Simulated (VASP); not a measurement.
# PbSO in VASP: notebook

Aim: see how the results for PbSO move with the level of theory and the settings. Levels: PBE, LDA, r2SCAN. Tasks: single point.

Everything below comes from runs of VASP 6.6.1. Logs are shortened: lines on timing, memory, paths and dates and some standing lists are left out, and cuts for length are marked.

## Step 1: The cell of the first run

The cell holds a slab with vacuum, 3 atoms: a = 3.480 Å, b = 3.480 Å, c = 29.781 Å, α = 90.00°, β = 90.00°, γ = 120.00°.

## Step 2: Single point, PBE

INCAR

```
PREC = Accurate
ENCUT = 520
EDIFF = 1E-7
ISMEAR = -1
SIGMA = 0.02
LREAL = F
LASPH = T
NELM = 60
ALGO = Normal
ISIF = 2
LWAVE = F
LCHARG = T
LDIPOL = T
IDIPOL = 3
DIPOL = 0.5 0.5 0.302
GGA = PE
LELF = T
LVHAR = T
LVACPOTAV = T
NBANDS = 20
```

KPOINTS

```
Automatic mesh
0
Gamma
  12 12 1
```

POSCAR

```
PbSO
1.0
    3.4797493297      0.0000000000      0.0000000000
   -1.7398746649      3.0135513183      0.0000000000
    0.0000000000      0.0000000000     29.7806836792
Pb O S
1 1 1
Direct
    0.3333333333      0.6666666667      0.3100114817
    0.6666666667      0.3333333333      0.3469553807
    0.6666666667      0.3333333333      0.2496610811
```

Potentials or basis: VASP PAW PBE potentials, release 64 (Pb_d, O, S).

On the command line:

```
$ cat potpaw_PBE.64/Pb_d/POTCAR potpaw_PBE.64/O/POTCAR potpaw_PBE.64/S/POTCAR > POTCAR
$ mpirun -np 1 vasp_std > vasp.out
```

OUTCAR:

```text
PREC = Accurate
   ENCUT = 520
   EDIFF = 1E-7
   ISMEAR = -1
   LREAL = F
   LASPH = T
   NELM = 60
   ISIF = 2
   GGA = PE

 ion  position               nearest neighbor table
   1  0.333  0.667  0.310-   2 2.29   2 2.29   2 2.29   3 2.70   3 2.70   3 2.70
   2  0.667  0.333  0.347-   1 2.29   1 2.29   1 2.29
   3  0.667  0.333  0.250-   1 2.70   1 2.70   1 2.70

  LATTYP: Found a hexagonal cell.
 ALAT       =     3.4797493297
 C/A-ratio  =     8.5582841916

  Lattice vectors:

 A1 = (   3.4797493297,   0.0000000000,   0.0000000000)
 A2 = (  -1.7398746649,   3.0135513183,   0.0000000000)
 A3 = (   0.0000000000,   0.0000000000,  29.7806836792)

Analysis of symmetry for initial positions (statically):
=====================================================================
 Subroutine PRICEL returns:
 Original cell was already a primitive cell.

 Routine SETGRP: Setting up the symmetry group for a
 hexagonal supercell.

 Subroutine GETGRP returns: Found  6 space group operations
 (whereof  6 operations were pure point group operations)
 out of a pool of 24 trial point group operations.

The static configuration has the point symmetry C_3v.

Analysis of symmetry for dynamics (positions and initial velocities):
=====================================================================
 Subroutine PRICEL returns:
 Original cell was already a primitive cell.

 Routine SETGRP: Setting up the symmetry group for a
 hexagonal supercell.

 Subroutine GETGRP returns: Found  6 space group operations
 (whereof  6 operations were pure point group operations)
 out of a pool of 24 trial point group operations.

The dynamic configuration has the point symmetry C_3v.

 Subroutine INISYM returns: Found  6 space group operations
 (whereof  6 operations are pure point group operations),
 and found     1 'primitive' translations

----------------------------------------------------------------------------------------

                                     Primitive cell

  volume of cell :     312.2923

  direct lattice vectors                    reciprocal lattice vectors
     3.479749330  0.000000000  0.000000000     0.287377022  0.165917201  0.000000000
    -1.739874665  3.013551318  0.000000000     0.000000000  0.331834402  0.000000000
     0.000000000  0.000000000 29.780683679     0.000000000  0.000000000  0.033578813
[... 82 lines left out ...]
   EDIFFG = 0.1E-05   stopping-criterion for IOM
   NSW    =      0    number of steps for IOM
   IBRION =     -1    ionic relax: 0-MD 1-quasi-New 2-CG
   NFREE  =      0    steps in history (QN), initial steepest desc. (CG)
   ISIF   =      2    stress and relaxation
   ISYM   =      2    0-nonsym 1-usesym 2-fastsym
   POTIM  = 0.5000    time-step for ionic-motion
   TEBEG  =    0.0;   TEEND  =   0.0 temperature during run
   PSTRESS=    0.0 pullay stress
   NELECT =      26.0000    total number of electrons
   NUPDOWN=      -1.0000    fix difference up-down
   EMIN   =  10.00;   EMAX   =-10.00  energy-range for DOS
   EFERMI =   0.00;   METHOD = LEGACY
   ISMEAR =    -1;   SIGMA  =   0.02  broadening in eV -4-tet -1-fermi 0-gaus
   EFERMI_NEDOS =   21; number of points for ismear=-14 and -15
   IALGO  =     38    algorithm
   IMIX   =      4    mixing-type and parameters
     AMIX     =   0.40;   BMIX     =  1.00
     AMIX_MAG =   1.60;   BMIX_MAG =  1.00
  volume/ion in A,a.u.               =     104.10       702.48
  Fermi-wavevector in a.u.,A,eV,Ry     =   0.714846  1.350862  6.952633  0.511004
  Thomas-Fermi vector in A             =   1.802852
   LORBIT       =      0    0 simple, 1 ext, 2 COOP (PROOUT), +10 PAW based schemes
   GGA     = PE    functional components
   LHFCALC =     F    Hartree Fock is set to
   AEXX    =    0.0000 exact exchange contribution
   IVDW    =     0    specifies the selected vdW correction
   LEPSILON=     F    determine dielectric tensor
   LRPA    =     F    only Hartree local field effects (RPA)
 non-spin polarized calculation
  energy-cutoff  :      520.00
  volume of cell :      312.29
 maximum number of plane-waves:      8475
 NGX is ok and might be reduce to    28
   NGX = 13   NGY = 13   NGZ =111

 dipolmoment           0.000000      0.000000     -0.017934 electrons x Angstroem

 number of electron      26.0000006 magnetization

 dipolmoment           0.000000      0.000000      0.034900 electrons x Angstroem

 Free energy of the ion-electron system (eV)
  ---------------------------------------------------
  ext. energy  EPLUGINS =         0.00000000
  ---------------------------------------------------
  free energy    TOTEN  =       -12.62026022 eV

  energy without entropy =      -12.61922685  energy(sigma->0) =      -12.61974354

 E-fermi :  -4.3297     XC(G=0):  -2.1860

 val. band max:       -4.4523028090   @ k =   0.0833   0.0000   0.0000
 cond. band min:      -4.2852986610   @ k =   0.0833   0.0000   0.0000
 fundamental gap:      0.1670041480
 Fermi energy:        -4.3297238469

 k-point     1 :       0.0000    0.0000    0.0000
  band No.  band energies     occupation
      1     -22.6147      2.00000
      2     -21.2405      2.00000
      3     -21.2405      2.00000
      4     -20.9877      2.00000
      5     -20.9877      2.00000
      6     -20.9848      2.00000
[... 426 lines left out ...]
     19       5.1828      0.00000
     20       5.7106      0.00000

------------------------ aborting loop because EDIFF is reached ----------------------------------------

 vacuum level on the upper side and lower side of the slab       (xc-potential included)         0.133        -0.283

  FORCE on cell =-STRESS in cart. coord.  units (eV):
  Direction    XX          YY          ZZ          XY          YZ          ZX
  --------------------------------------------------------------------------------------
  -------------------------------------------------------------------------------------
  Total        1.0739982      1.0739982      0.9276558     -0.0000000      0.0000000      0.0000000
  in kB        5.5100166      5.5100166      4.7592247     -0.0000000      0.0000000      0.0000000
  external PRESSURE =       5.2597526 kB  Pullay stress =       0.0000000 kB

 VOLUME and BASIS-vectors are now :
 -----------------------------------------------------------------------------
  energy-cutoff  :      520.00
  volume of cell :      312.29
      direct lattice vectors                 reciprocal lattice vectors
     3.479749330  0.000000000  0.000000000     0.287377022  0.165917201  0.000000000
    -1.739874665  3.013551318  0.000000000     0.000000000  0.331834402  0.000000000
     0.000000000  0.000000000 29.780683679     0.000000000  0.000000000  0.033578813

 POSITION                                       TOTAL-FORCE (eV/Angst)
 -----------------------------------------------------------------------------------
     -0.00000      2.00903      9.23235         0.000000      0.000000     -0.080668
      1.73987      1.00452     10.33257        -0.000000      0.000000      0.385867
      1.73987      1.00452      7.43508         0.000000     -0.000000     -0.305199
 -----------------------------------------------------------------------------------
    total drift:                               -0.000000      0.000000      0.000804

  FREE ENERGIE OF THE ION-ELECTRON SYSTEM (eV)
  ---------------------------------------------------
  free  energy   TOTEN  =       -12.6202602231 eV

  energy  without entropy=      -12.6192268549  energy(sigma->0) =      -12.61974354

 vacuum level on the upper side and lower side of the slab         2.402         1.799
```

OSZICAR:

```text
N       E                     dE             d eps       ncg     rms          rms(c)
DAV:   1     0.240106794187E+03    0.24011E+03   -0.10165E+04   848   0.968E+02
DAV:   2     0.186999579474E+02   -0.22141E+03   -0.21439E+03  1040   0.260E+02
DAV:   3    -0.135472281846E+02   -0.32247E+02   -0.31901E+02   972   0.114E+02
[... 17 lines left out ...]
DAV:  21    -0.126202588458E+02   -0.25719E-05   -0.41297E-08   840   0.108E-03    0.229E-04
DAV:  22    -0.126202597536E+02   -0.90778E-06   -0.12995E-08   856   0.525E-04    0.167E-04
DAV:  23    -0.126202599369E+02   -0.18329E-06   -0.11815E-09   796   0.325E-04    0.416E-05
DAV:  24    -0.126202601751E+02   -0.23818E-06   -0.18269E-09   700   0.185E-04    0.266E-05
DAV:  25    -0.126202602231E+02   -0.48048E-07   -0.15341E-10   736   0.109E-04
   1 F= -.12620260E+02 E0= -.12619744E+02  d E =-.103337E-02
```

stdout:

```text
POSCAR found type information on POSCAR PbO S
 POSCAR found :  3 types and       3 ions
 scaLAPACK will be used
 LDA part: xc-table for (Slater+PW92), standard interpolation
 POSCAR, INCAR and KPOINTS ok, starting setup
 FFT: planning ... GRIDC
 FFT: planning ... GRID_SOFT
 FFT: planning ... GRID
 WAVECAR not read
 entering main loop
```

Run time: 3.6 min. Hardware: 1 thread of Intel Xeon Platinum 8259CL at 2.50GHz (Skylake/Cascade Lake), shared host; peak memory 0.48 GiB.

What came out:

```yaml
Free_energy: -12.6203 eV
Largest_force: 0.386 eV/Å
Band_gap_on_the_k_mesh: zero (band 13 reaches -4.21 eV, above the bottom of band 14 at -4.29 eV)
Work_function_of_the_upper_face: 6.73 eV
Work_function_of_the_lower_face: 6.13 eV
```

Forces on the atoms (eV/Å):
```
Pb   0.000  0.000 -0.081
O    0.000  0.000  0.386
S    0.000  0.000 -0.305
```

Levels at points of the mesh, in eV from the Fermi level:
```csv
k point,band 9,band 10,band 11,band 12,band 13,band 14,band 15,band 16,band 17,band 18
"(0.00, 0.00, 0.00)",-2.38,-2.38,-1.54,-0.84,0.12,0.12,4.48,5.80,6.37,6.53
"(0.50, 0.00, 0.00)",-4.04,-3.80,-3.26,-0.84,-0.68,0.35,3.08,5.64,7.09,8.00
```

Caveat: spin-orbit coupling is left out, which moves the levels of the heavy elements.

## Step 3: Single point, LDA

INCAR

```
SYSTEM = PbSO
PREC = Accurate ; ENCUT = 520
EDIFF = 1E-6 ; ISMEAR = -1
SIGMA = 0.02 ; LREAL = .False.
LASPH = .True. ; NELM = 100
ALGO = Normal ; ISIF = 2
LWAVE = .False. ; LCHARG = .True.
LDIPOL = .True. ; IDIPOL = 3
DIPOL = 0.5 0.5 0.302 ; LELF = .True.
LVHAR = .True. ; LVACPOTAV = .True.
NBANDS = 20
```

KPOINTS

```
Automatic mesh
0
Gamma
  12 12 1
  0 0 0
```

POSCAR is that of step 2.

Potentials or basis: VASP PAW LDA potentials, release 64 (Pb_d, O, S).

On the command line:

```
$ cat potpaw_LDA.64/Pb_d/POTCAR potpaw_LDA.64/O/POTCAR potpaw_LDA.64/S/POTCAR > POTCAR
$ mpirun -np 1 vasp_std > vasp.out
```

OUTCAR:

```text
SYSTEM = PbSO
   PREC = Accurate
   ENCUT = 520
   EDIFF = 1E-6
   ISMEAR = -1
   LREAL = .False.
   LASPH = .True.
   NELM = 100
   ISIF = 2

 ion  position               nearest neighbor table
   1  0.333  0.667  0.310-   2 2.29   2 2.29   2 2.29   3 2.70   3 2.70   3 2.70
   2  0.667  0.333  0.347-   1 2.29   1 2.29   1 2.29
   3  0.667  0.333  0.250-   1 2.70   1 2.70   1 2.70

  LATTYP: Found a hexagonal cell.
 ALAT       =     3.4797493297
 C/A-ratio  =     8.5582841916

  Lattice vectors:

 A1 = (   3.4797493297,   0.0000000000,   0.0000000000)
[... 627 lines left out ...]
  --------------------------------------------------------------------------------------
  -------------------------------------------------------------------------------------
  Total       -1.2433355     -1.2433355     -0.5211004      0.0000000     -0.0000000      0.0000000
  in kB       -6.3787812     -6.3787812     -2.6734419      0.0000000     -0.0000000      0.0000000
  external PRESSURE =      -5.1436681 kB  Pullay stress =       0.0000000 kB

 VOLUME and BASIS-vectors are now :
 -----------------------------------------------------------------------------
  energy-cutoff  :      520.00
  volume of cell :      312.29
      direct lattice vectors                 reciprocal lattice vectors
     3.479749330  0.000000000  0.000000000     0.287377022  0.165917201  0.000000000
    -1.739874665  3.013551318  0.000000000     0.000000000  0.331834402  0.000000000
     0.000000000  0.000000000 29.780683679     0.000000000  0.000000000  0.033578813

 POSITION                                       TOTAL-FORCE (eV/Angst)
 -----------------------------------------------------------------------------------
     -0.00000      2.00903      9.23235         0.000000     -0.000000      0.056030
      1.73987      1.00452     10.33257        -0.000000     -0.000000     -0.199624
      1.73987      1.00452      7.43508         0.000000      0.000000      0.143594
 -----------------------------------------------------------------------------------
    total drift:                               -0.000000      0.000000      0.000833

  FREE ENERGIE OF THE ION-ELECTRON SYSTEM (eV)
  ---------------------------------------------------
  free  energy   TOTEN  =       -14.5644984281 eV

  energy  without entropy=      -14.5634682693  energy(sigma->0) =      -14.56398335

 vacuum level on the upper side and lower side of the slab         2.494         1.733
```

OSZICAR:

```text
N       E                     dE             d eps       ncg     rms          rms(c)
DAV:   1     0.234384784910E+03    0.23438E+03   -0.10223E+04   864   0.967E+02
DAV:   2     0.168939194869E+02   -0.21749E+03   -0.21024E+03  1000   0.260E+02
DAV:   3    -0.154813899193E+02   -0.32375E+02   -0.32017E+02   996   0.114E+02
[... 14 lines left out ...]
DAV:  18    -0.145644850593E+02   -0.13687E-04   -0.10743E-06   864   0.458E-03    0.121E-03
DAV:  19    -0.145644900595E+02   -0.50002E-05   -0.12254E-07   884   0.261E-03    0.430E-04
DAV:  20    -0.145644956216E+02   -0.55621E-05   -0.19354E-07   860   0.192E-03    0.681E-04
DAV:  21    -0.145644975179E+02   -0.18964E-05   -0.39212E-08   820   0.147E-03    0.156E-04
DAV:  22    -0.145644984281E+02   -0.91015E-06   -0.12703E-08   736   0.602E-04
   1 F= -.14564498E+02 E0= -.14563983E+02  d E =-.103016E-02
```

stdout:

```text
POSCAR found type information on POSCAR PbO S
 POSCAR found :  3 types and       3 ions
 scaLAPACK will be used
 LDA part: xc-table for (Slater(with rela. corr.)+CA(PZ))
 , standard interpolation
 POSCAR, INCAR and KPOINTS ok, starting setup
 FFT: planning ... GRIDC
 FFT: planning ... GRID_SOFT
 FFT: planning ... GRID
 WAVECAR not read
 entering main loop
```

Wall time 3.2 min (1 thread of Intel Xeon Platinum 8259CL at 2.50GHz (Skylake/Cascade Lake), shared host); peak memory 0.4 GiB.

Results:

```
Free energy                     : -14.5645 eV
Largest force                   : 0.200 eV/Å
Band gap on the k mesh          : zero (band 13 reaches -4.46 eV, above the bottom of band 14 at -4.57 eV)
Work function of the upper face : 7.10 eV
Work function of the lower face : 6.34 eV
```

Forces on the atoms (eV/Å):
```
Pb   0.000  0.000  0.056
O    0.000  0.000 -0.200
S    0.000  0.000  0.144
```

Caveat: spin-orbit coupling is left out, which moves the levels of the heavy elements.

## Step 4: Single point, PBE

This run uses another cell than the first one, of 106.46 Å³/atom, 1.023 times its volume.

INCAR

```
SYSTEM = PbSO
ALGO = Normal
DIPOL = 0.5 0.5 0.302
EDIFF = 1E-6
ENCUT = 520
GGA = PE
IDIPOL = 3
ISIF = 2
ISMEAR = -1
LASPH = .True.
LCHARG = .True.
LDIPOL = .True.
LELF = .True.
LREAL = .False.
LVACPOTAV = .True.
LVHAR = .True.
LWAVE = .False.
NBANDS = 20
NELM = 100
PREC = Accurate
SIGMA = 0.02
```

KPOINTS

```
k-points
0
Gamma
  12 12 1
  0 0 0
```

POSCAR

```
PbSO
1.0
    3.5190072206      0.0000000000      0.0000000000
   -1.7595036103      3.0475496491      0.0000000000
    0.0000000000      0.0000000000     29.7806836792
Pb O S
1 1 1
Direct
    0.3333333333      0.6666666667      0.3100327428
    0.6666666667      0.3333333333      0.3476625932
    0.6666666667      0.3333333333      0.2489326075
```

Potentials or basis: VASP PAW PBE potentials, release 64 (Pb_d, O, S).

On the command line:

```
$ cat potpaw_PBE.64/Pb_d/POTCAR potpaw_PBE.64/O/POTCAR potpaw_PBE.64/S/POTCAR > POTCAR
$ mpirun -np 1 vasp_std > vasp.out
```

Wall time 3 min (1 thread of Intel Xeon Platinum 8259CL at 2.50GHz (Skylake/Cascade Lake), shared host); peak memory 0.49 GiB.

It converged, with:

| Item | Value |
| --- | --- |
| Free energy | -12.6406 eV |
| Largest force | 0.024 eV/Å |
| Band gap on the k mesh | zero (band 13 reaches -4.34 eV, above the bottom of band 14 at -4.41 eV) |

Forces on the atoms (eV/Å):
```
Pb   0.000  0.000 -0.024
O    0.000  0.000  0.022
S    0.000  0.000  0.002
```

Levels at points of the mesh, in eV from the Fermi level:
| k point | band 10 | band 11 | band 12 | band 13 | band 14 | band 15 | band 16 | band 17 |
| --- | --- | --- | --- | --- | --- | --- | --- | --- |
| (0.00, 0.00, 0.00) | -2.24 | -1.42 | -0.80 | 0.12 | 0.12 | 4.39 | 5.86 | 6.42 |
| (0.50, 0.00, 0.00) | -3.63 | -3.07 | -0.78 | -0.64 | 0.29 | 3.07 | 5.60 | 6.93 |

Caveat: spin-orbit coupling is left out, which moves the levels of the heavy elements.

## Step 5: Single point, r2SCAN

POSCAR

```
PbSO
1.0
    3.4797493297      0.0000000000      0.0000000000
   -1.7398746649      3.0135513183      0.0000000000
    0.0000000000      0.0000000000     29.7806836792
Pb O S
1 1 1
Direct
    0.3333333333      0.6666666667      0.3100114817
    0.6666666667      0.3333333333      0.3469553807
    0.6666666667      0.3333333333      0.2496610811
```

INCAR.step1

```
PREC = Accurate
ENCUT = 520
ISMEAR = -1
SIGMA = 0.02
LREAL = F
LASPH = T
NELM = 100
LDIPOL = T
IDIPOL = 3
DIPOL = 0.5 0.5 0.302
NBANDS = 20
GGA = PE
ALGO = Normal
EDIFF = 1E-4
LWAVE = T
LCHARG = F
```

INCAR.step2

```
PREC = Accurate
ENCUT = 520
EDIFF = 1E-6
ISMEAR = -1
SIGMA = 0.02
LREAL = F
LASPH = T
NELM = 100
ALGO = Normal
ISIF = 2
LWAVE = F
LCHARG = F
LDIPOL = T
IDIPOL = 3
DIPOL = 0.5 0.5 0.302
METAGGA = R2SCAN
LMIXTAU = T
NBANDS = 20
ISTART = 1
```

KPOINTS

```
regular mesh
0
Gamma
  12 12 1
```

On the command line:

```
$ cat potpaw_PBE.64/Pb_d/POTCAR potpaw_PBE.64/O/POTCAR potpaw_PBE.64/S/POTCAR > POTCAR
$ cp INCAR.step1 INCAR
$ mpirun -np 1 vasp_std > vasp.out
$ cp INCAR.step2 INCAR
$ mpirun -np 1 vasp_std > vasp.out
```

Wall time 15 min (1 thread of Intel Xeon Platinum 8259CL at 2.50GHz (Skylake/Cascade Lake), shared host); peak memory 0.52 GiB.

It converged, with:

- Free energy: -70.3713 eV
- Largest force: 0.072 eV/Å
- Band gap on the k mesh: zero (band 13 reaches -4.45 eV, above the bottom of band 14 at -4.53 eV)

Forces on the atoms (eV/Å):
```
Pb   0.000  0.000 -0.063
O    0.000  0.000  0.072
S    0.000  0.000 -0.009
```

Levels at points of the mesh, in eV from the Fermi level:
```tsv
k point	band 9	band 10	band 11	band 12	band 13	band 14	band 15	band 16	band 17	band 18
(0.00, 0.00, 0.00)	-2.51	-2.51	-1.71	-0.75	0.11	0.11	5.04	6.37	6.74	7.01
(0.50, 0.00, 0.00)	-4.18	-3.93	-3.41	-0.95	-0.72	0.48	3.42	6.14	7.58	8.61
```

Caveat: the PAW data sets were made with another functional, which shifts forces and pressure a little; spin-orbit coupling is left out, which moves the levels of the heavy elements.

## Step 6: The runs side by side

| level | potentials or basis | cell | gap on the mesh (eV) | largest force (eV/Å) | work function (eV) |
| --- | --- | --- | --- | --- | --- |
| PBE | VASP PAW PBE potentials, release 64 (Pb_d, O, S) | a = 3.480, b = 3.480, c = 29.781 Å, angles 90.0, 90.0, 120.0°, 3 atoms | none | 0.39 | 6.73 |
| LDA | VASP PAW LDA potentials, release 64 (Pb_d, O, S) | a = 3.480, b = 3.480, c = 29.781 Å, angles 90.0, 90.0, 120.0°, 3 atoms | none | 0.20 | 7.10 |
| PBE | VASP PAW PBE potentials, release 64 (Pb_d, O, S) | a = 3.519, b = 3.519, c = 29.781 Å, angles 90.0, 90.0, 120.0°, 3 atoms | none | 0.02 | - |
| r2SCAN | VASP PAW PBE potentials, release 64 (Pb_d, O, S) | a = 3.480, b = 3.480, c = 29.781 Å, angles 90.0, 90.0, 120.0°, 3 atoms | none | 0.07 | - |

Alike in all rows: task single point; no spin polarisation; k mesh 12 × 12 × 1; cutoff (eV) 520; smearing fermi-dirac 0.02 eV.

Caveats: spin-orbit coupling is left out, which moves the levels of the heavy elements; the PAW data sets were made with another functional, which shifts forces and pressure a little (some runs).

Total energies depend on the potentials used, so only differences within one code and one set of settings carry meaning.
